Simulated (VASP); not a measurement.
# WS2 (v_r2.a) in VASP: single point with PBEsol+D3(BJ)

Aim: the single point of WS2 (v_r2.a) with PBEsol+D3(BJ).

All numbers are computed with VASP 6.6.1; they aren't measurements. Logs are shortened: lines on timing, memory, paths and dates and some standing lists are left out, and cuts for length are marked.

## (1) The cell of the first run

The cell holds a slab with vacuum, 3 atoms: a = 3.153 Å, b = 3.153 Å, c = 24.540 Å, α = 90.00°, β = 90.00°, γ = 120.00°.

## (2) Single point, PBEsol+D3(BJ)

The input, INCAR:

```
SYSTEM = WS2
ALGO = Normal ; DIPOL = 0.5 0.5 0.366
EDIFF = 1E-6 ; ENCUT = 400
GGA = PS ; GGA_COMPAT = .FALSE.
IDIPOL = 3 ; ISIF = 2
ISMEAR = 0 ; IVDW = 12
LASPH = .TRUE. ; LCHARG = .FALSE.
LDIPOL = .TRUE. ; LREAL = .FALSE.
LWAVE = .FALSE. ; NBANDS = 20
NELM = 120 ; NELMDL = -8
PREC = Accurate ; SIGMA = 0.04
```

The input, KPOINTS:

```
k-points
0
G
  12 12 1
  0 0 0
```

The input, POSCAR:

```
WS2
1.0
    3.1525916667      0.0000000000      0.0000000000
   -1.5762958334      2.7302244712      0.0000000000
    0.0000000000      0.0000000000     24.5400000000
S W
2 1
Direct
    0.6666666667      0.3333333333      0.3021438601
    0.6666666667      0.3333333333      0.4293047905
    0.3333333333      0.6666666667      0.3657844180
```

Potentials or basis: VASP PAW PBE potentials, release 64 (S, W_sv).

On the command line:

```console
cat potpaw_PBE.64/S/POTCAR potpaw_PBE.64/W_sv/POTCAR > POTCAR
mpirun -np 1 vasp_std > vasp.out
```

OUTCAR:

```text
SYSTEM = WS2
   EDIFF = 1E-6
   ENCUT = 400
   GGA = PS
   ISIF = 2
   ISMEAR = 0
   IVDW = 12
   LASPH = .TRUE.
   LREAL = .FALSE.
   NELM = 120
   NELMDL = -8
   PREC = Accurate
 IVDW          = 12

 ion  position               nearest neighbor table
   1  0.667  0.333  0.302-   3 2.40   3 2.40   3 2.40
   2  0.667  0.333  0.429-   3 2.40   3 2.40   3 2.40
   3  0.333  0.667  0.366-   2 2.40   2 2.40   2 2.40   1 2.40   1 2.40   1 2.40

  LATTYP: Found a hexagonal cell.
 ALAT       =     3.1525916667
 C/A-ratio  =     7.7840718350

  Lattice vectors:

 A1 = (   3.1525916667,   0.0000000000,   0.0000000000)
 A2 = (  -1.5762958334,   2.7302244712,   0.0000000000)
 A3 = (   0.0000000000,   0.0000000000,  24.5400000000)

Analysis of symmetry for initial positions (statically):
=====================================================================
 Subroutine PRICEL returns:
 Original cell was already a primitive cell.

 Routine SETGRP: Setting up the symmetry group for a
 hexagonal supercell.

 Subroutine GETGRP returns: Found  6 space group operations
 (whereof  6 operations were pure point group operations)
 out of a pool of 24 trial point group operations.

The static configuration has the point symmetry C_3v.

Analysis of symmetry for dynamics (positions and initial velocities):
=====================================================================
 Subroutine PRICEL returns:
 Original cell was already a primitive cell.

 Routine SETGRP: Setting up the symmetry group for a
 hexagonal supercell.

 Subroutine GETGRP returns: Found  6 space group operations
 (whereof  6 operations were pure point group operations)
 out of a pool of 24 trial point group operations.

The dynamic configuration has the point symmetry C_3v.

 Subroutine INISYM returns: Found  6 space group operations
 (whereof  6 operations are pure point group operations),
 and found     1 'primitive' translations

----------------------------------------------------------------------------------------

                                     Primitive cell

  volume of cell :     211.2227

  direct lattice vectors                    reciprocal lattice vectors
     3.152591667  0.000000000  0.000000000     0.317199341  0.183135125  0.000000000
    -1.576295833  2.730224471  0.000000000     0.000000000  0.366270250  0.000000000
     0.000000000  0.000000000 24.540000000     0.000000000  0.000000000  0.040749796

  length of vectors
     3.152591667  3.152591667 24.540000000     0.366270250  0.366270250  0.040749796

  position of ions in fractional coordinates (direct lattice)
     0.666666667  0.333333333  0.302143860
     0.666666667  0.333333333  0.429304790
     0.333333333  0.666666667  0.365784418

  ion indices of the primitive-cell ions
   primitive index   ion index
                 1           1
                 2           2
                 3           3

----------------------------------------------------------------------------------------

 KPOINTS: k-points

Automatic generation of k-mesh.
 Grid dimensions read from file:
 generate k-points for:   12   12    1

 Generating k-lattice:

  Cartesian coordinates                     Fractional coordinates (reciprocal lattice)
     0.026433278  0.015261260  0.000000000     0.083333333  0.000000000  0.000000000
     0.000000000  0.030522521  0.000000000     0.000000000  0.083333333  0.000000000
     0.000000000  0.000000000  0.040749796     0.000000000  0.000000000  1.000000000

  Length of vectors
     0.030522521  0.030522521  0.040749796

  Shift w.r.t. Gamma in fractional coordinates (k-lattice)
     0.000000000  0.000000000  0.000000000

 Subroutine IBZKPT returns following result:
 ===========================================

 Found     19 irreducible k-points:

 Following reciprocal coordinates:
            Coordinates               Weight
  0.000000  0.000000  0.000000      1.000000
  0.083333  0.000000  0.000000      6.000000
  0.166667  0.000000  0.000000      6.000000
  0.250000  0.000000  0.000000      6.000000
  0.333333  0.000000  0.000000      6.000000
  0.416667  0.000000  0.000000      6.000000
[... 11 lines left out ...]
  0.333333  0.250000  0.000000     12.000000
  0.333333  0.333333  0.000000      2.000000
   k-points           NKPTS =     19   k-points in BZ     NKDIM =     19   number of bands    NBANDS=     20
   number of dos      NEDOS =    301   number of ions     NIONS =      3
   total plane-waves  NPLWV =  92160
   dimension x,y,z NGX =    24 NGY =   24 NGZ =  160
   dimension x,y,z NGXF=    48 NGYF=   48 NGZF=  320
   ions per type =               2   1
   NGX,Y,Z   is equivalent  to a cutoff of  12.66, 12.66, 10.84 a.u.
   NGXF,Y,Z  is equivalent  to a cutoff of  25.31, 25.31, 21.68 a.u.
 SYSTEM =  WS2
   PREC   = accura    normal or accurate (medium, high low for compatibility)
   ISTART =      0    job   : 0-new  1-cont  2-samecut
   ICHARG =      2    charge: 1-file 2-atom 10-const
   ISPIN  =      1    spin polarized calculation?
   LNONCOLLINEAR =      F non collinear calculations
   LSORBIT =      F    spin-orbit coupling
   LASPH  =      T    aspherical Exc in radial PAW
   ENCUT  =  400.0 eV  29.40 Ry    5.42 a.u.   5.14  5.14 40.02*2*pi/ulx,y,z
   NELM   =    120;   NELMIN=  2; NELMDL= -8     # of ELM steps
   EDIFF  = 0.1E-05   stopping-criterion for ELM
   LREAL  =      F    real-space projection
   EDIFFG = 0.1E-04   stopping-criterion for IOM
   NSW    =      0    number of steps for IOM
   IBRION =     -1    ionic relax: 0-MD 1-quasi-New 2-CG
   NFREE  =      0    steps in history (QN), initial steepest desc. (CG)
   ISIF   =      2    stress and relaxation
   ISYM   =      2    0-nonsym 1-usesym 2-fastsym
   POTIM  = 0.5000    time-step for ionic-motion
   TEBEG  =    0.0;   TEEND  =   0.0 temperature during run
   PSTRESS=    0.0 pullay stress
   NELECT =      26.0000    total number of electrons
   NUPDOWN=      -1.0000    fix difference up-down
   EMIN   =  10.00;   EMAX   =-10.00  energy-range for DOS
   EFERMI =   0.00;   METHOD = LEGACY
   ISMEAR =     0;   SIGMA  =   0.04  broadening in eV -4-tet -1-fermi 0-gaus
   EFERMI_NEDOS =   21; number of points for ismear=-14 and -15
   IALGO  =     38    algorithm
   IMIX   =      4    mixing-type and parameters
     AMIX     =   0.40;   BMIX     =  1.00
     AMIX_MAG =   1.60;   BMIX_MAG =  1.00
  volume/ion in A,a.u.               =      70.41       475.13
  Fermi-wavevector in a.u.,A,eV,Ry     =   0.814365  1.538927  9.023251  0.663190
  Thomas-Fermi vector in A             =   1.924259
   LORBIT       =      0    0 simple, 1 ext, 2 COOP (PROOUT), +10 PAW based schemes
   GGA     = PS    functional components
   LHFCALC =     F    Hartree Fock is set to
   AEXX    =    0.0000 exact exchange contribution
   IVDW    =    12    specifies the selected vdW correction
   LEPSILON=     F    determine dielectric tensor
   LRPA    =     F    only Hartree local field effects (RPA)
 non-spin polarized calculation
 Gauss-broadening in eV      SIGMA  =   0.04
  energy-cutoff  :      400.00
  volume of cell :      211.22
 maximum number of plane-waves:      3862
 NGX is ok and might be reduce to    24
   NGX = 11   NGY = 11   NGZ = 81

 dipolmoment           0.000000      0.000000     -0.000050 electrons x Angstroem

 number of electron      25.9999997 magnetization

 dipolmoment           0.000000      0.000000      0.000086 electrons x Angstroem

 Free energy of the ion-electron system (eV)
  ---------------------------------------------------
  ext. energy  EPLUGINS =         0.00000000
  ---------------------------------------------------
  free energy    TOTEN  =       -25.24680438 eV

  energy without entropy =      -25.24680438  energy(sigma->0) =      -25.24680438

 E-fermi :  -2.3993     XC(G=0):  -3.1924

 val. band max:       -2.5837285385   @ k =   0.3333   0.3333   0.0000
 cond. band min:      -0.6855405191   @ k =   0.3333   0.3333   0.0000
 fundamental gap:      1.8981880194
 Fermi energy:        -2.3992891542

 k-point     1 :       0.0000    0.0000    0.0000
  band No.  band energies     occupation
      1     -76.4878      2.00000
      2     -40.7619      2.00000
      3     -40.5765      2.00000
      4     -40.5765      2.00000
      5     -17.4661      2.00000
      6     -15.7526      2.00000
[... 12 lines left out ...]
     19       2.8582      0.00000
     20       3.0567      0.00000

 k-point     2 :       0.0833    0.0000    0.0000
  band No.  band energies     occupation
      1     -76.4865      2.00000
      2     -40.7573      2.00000
      3     -40.6022      2.00000
      4     -40.5825      2.00000
      5     -17.3457      2.00000
      6     -15.7091      2.00000
[... 12 lines left out ...]
     19       2.9986      0.00000
     20       3.3548      0.00000

 k-point     3 :       0.1667    0.0000    0.0000
  band No.  band energies     occupation
      1     -76.4829      2.00000
      2     -40.7446      2.00000
      3     -40.6717      2.00000
      4     -40.5986      2.00000
      5     -17.0025      2.00000
      6     -15.5855      2.00000
[... 12 lines left out ...]
     19       3.4067      0.00000
     20       3.8633      0.00000

 k-point     4 :       0.2500    0.0000    0.0000
  band No.  band energies     occupation
      1     -76.4781      2.00000
      2     -40.7654      2.00000
      3     -40.7272      2.00000
      4     -40.6206      2.00000
      5     -16.4917      2.00000
      6     -15.4036      2.00000
[... 12 lines left out ...]
     19       4.0377      0.00000
     20       4.5139      0.00000

 k-point     5 :       0.3333    0.0000    0.0000
  band No.  band energies     occupation
      1     -76.4732      2.00000
      2     -40.8576      2.00000
      3     -40.7097      2.00000
      4     -40.6425      2.00000
      5     -15.9114      2.00000
      6     -15.2030      2.00000
[... 12 lines left out ...]
     19       4.6964      0.00000
     20       4.8546      0.00000

 k-point     6 :       0.4167    0.0000    0.0000
  band No.  band energies     occupation
      1     -76.4697      2.00000
      2     -40.9242      2.00000
      3     -40.6969      2.00000
      4     -40.6585      2.00000
      5     -15.4184      2.00000
      6     -15.0412      2.00000
[... 12 lines left out ...]
     19       4.9618      0.00000
     20       5.1555      0.00000

 k-point     7 :       0.5000    0.0000    0.0000
  band No.  band energies     occupation
      1     -76.4684      2.00000
      2     -40.9483      2.00000
      3     -40.6922      2.00000
      4     -40.6643      2.00000
      5     -15.2167      2.00000
      6     -14.9781      2.00000
[... 12 lines left out ...]
     19       5.0725      0.00000
     20       5.4003      0.00000
[... 162 lines left out ...]
 k-point    15 :       0.3333    0.1667    0.0000
  band No.  band energies     occupation
      1     -76.4684      2.00000
      2     -40.9020      2.00000
      3     -40.7125      2.00000
      4     -40.6923      2.00000
      5     -15.2417      2.00000
      6     -14.9563      2.00000
[... 12 lines left out ...]
     19       5.7497      0.00000
     20       5.9536      0.00000

 k-point    16 :       0.4167    0.1667    0.0000
  band No.  band energies     occupation
      1     -76.4672      2.00000
      2     -40.9181      2.00000
      3     -40.7227      2.00000
      4     -40.6882      2.00000
      5     -15.0639      2.00000
      6     -14.8949      2.00000
[... 12 lines left out ...]
     19       6.1386      0.00000
     20       6.7232      0.00000

 k-point    17 :       0.2500    0.2500    0.0000
  band No.  band energies     occupation
      1     -76.4684      2.00000
      2     -40.8801      2.00000
      3     -40.7352      2.00000
      4     -40.6923      2.00000
      5     -15.2498      2.00000
      6     -14.9490      2.00000
[... 12 lines left out ...]
     19       5.5336      0.00000
     20       5.9765      0.00000

 k-point    18 :       0.3333    0.2500    0.0000
  band No.  band energies     occupation
      1     -76.4666      2.00000
      2     -40.8845      2.00000
      3     -40.7726      2.00000
      4     -40.6859      2.00000
      5     -14.9755      2.00000
      6     -14.8437      2.00000
[... 12 lines left out ...]
     19       5.2490      0.00000
     20       6.6080      0.00000

 k-point    19 :       0.3333    0.3333    0.0000
  band No.  band energies     occupation
      1     -76.4659      2.00000
      2     -40.8551      2.00000
      3     -40.8175      2.00000
      4     -40.6835      2.00000
      5     -14.8757      2.00000
      6     -14.7985      2.00000
[... 12 lines left out ...]
     19       4.5931      0.00000
     20       6.7967      0.00000

------------------------ aborting loop because EDIFF is reached ----------------------------------------

 vacuum level on the upper side and lower side of the slab       (xc-potential included)        -0.005        -0.007

 Edisp (eV)   -0.74404

 E8    (eV) :    -0.5014

  FORCE on cell =-STRESS in cart. coord.  units (eV):
  Direction    XX          YY          ZZ          XY          YZ          ZX
  --------------------------------------------------------------------------------------
  -------------------------------------------------------------------------------------
  Total      -0.83843    -0.83843     0.14363     0.00000     0.00000     0.00000
  in kB      -6.35967    -6.35967     1.08947     0.00000     0.00000     0.00000
  external pressure =       -3.88 kB  Pullay stress =        0.00 kB

 VOLUME and BASIS-vectors are now :
 -----------------------------------------------------------------------------
  energy-cutoff  :      400.00
  volume of cell :      211.22
      direct lattice vectors                 reciprocal lattice vectors
     3.152591667  0.000000000  0.000000000     0.317199341  0.183135125  0.000000000
    -1.576295833  2.730224471  0.000000000     0.000000000  0.366270250  0.000000000
     0.000000000  0.000000000 24.540000000     0.000000000  0.000000000  0.040749796

 POSITION                                       TOTAL-FORCE (eV/Angst)
 -----------------------------------------------------------------------------------
      1.57630      0.91007      7.41461         0.000000     -0.000000     -0.029848
      1.57630      0.91007     10.53514         0.000000     -0.000000      0.079646
     -0.00000      1.82015      8.97635        -0.000000      0.000000     -0.049798
 -----------------------------------------------------------------------------------
    total drift:                               -0.000000      0.000000     -0.000049

  FREE ENERGIE OF THE ION-ELECTRON SYSTEM (eV)
  ---------------------------------------------------
  free  energy   TOTEN  =       -25.9908476888 eV

  energy  without entropy=      -25.9908476888  energy(sigma->0) =      -25.99084769

 vacuum level on the upper side and lower side of the slab         3.132         3.131
```

It took 77 s on 1 thread of Intel Xeon Platinum 8259CL at 2.50GHz (Skylake/Cascade Lake), shared host; peak memory 0.3 GiB.

Results:

- Free energy: -25.9908 eV
- Largest force: 0.080 eV/Å
- Band gap on the k mesh: 1.90 eV, direct
- Dispersion energy per atom: -0.248 eV

Forces on the atoms (eV/Å):
```
S    0.000  0.000 -0.030
S    0.000  0.000  0.080
W    0.000  0.000 -0.050
```

Levels at points of the mesh, in eV from the valence-band top:
| k point | band 10 | band 11 | band 12 | band 13 | band 14 | band 15 | band 16 | band 17 |
| --- | --- | --- | --- | --- | --- | --- | --- | --- |
| (0.00, 0.00, 0.00) | -2.15 | -1.60 | -1.60 | -0.08 | 2.98 | 2.98 | 3.18 | 3.18 |
| (0.50, 0.00, 0.00) | -3.46 | -2.16 | -1.21 | -0.95 | 2.98 | 3.42 | 4.10 | 4.88 |

Caveat: the PAW data sets were made with another functional, which shifts forces and pressure a little; spin-orbit coupling is left out, which moves the levels of the heavy elements.
